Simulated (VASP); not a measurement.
Here is a VASP 6.6.1 calculation.

INCAR

```
PREC = Accurate
ENCUT = 520
EDIFF = 1E-6
ISMEAR = 0
SIGMA = 0.15
LREAL = F
LASPH = T
NELM = 60
ALGO = Normal
ISIF = 2
LWAVE = F
LCHARG = T
GGA = PS
LELF = T
LVHAR = T
NBANDS = 10
```

The input KPOINTS:

```
regular mesh
0
Gamma
  16 16 16
```

Contents of POSCAR:

```
Na
1.0
   -1.8014500000      1.8014500000      2.6991500000
    1.8014500000     -1.8014500000      2.6991500000
    1.8014500000      1.8014500000     -2.6991500000
Na
1
Direct
    0.0000000000      0.0000000000      0.0000000000
```

Potentials or basis: VASP PAW PBE potentials, release 64 (Na_pv).

Launch:

```console
$ cat potpaw_PBE.64/Na_pv/POTCAR > POTCAR
$ mpirun -np 1 vasp_std > vasp.out
```

Question: Estimate the band gap on the k mesh.

Answer: Zero (an odd number of electrons rules out a gap without spin polarisation).

Question: Predict the pressure.

Answer: 0.3 GPa.

Stress tensor (GPa, compression positive):
```
0.36 0.00 0.00
0.00 0.36 0.00
0.00 0.00 0.13
```

Caveat: the PAW data sets were made with another functional, which shifts forces and pressure a little.

The PBEsol single point behind this took 88 s of wall time on one MPI rank of AMD EPYC 7R43 (Zen 3). The host was shared with other jobs, which can slow a run.
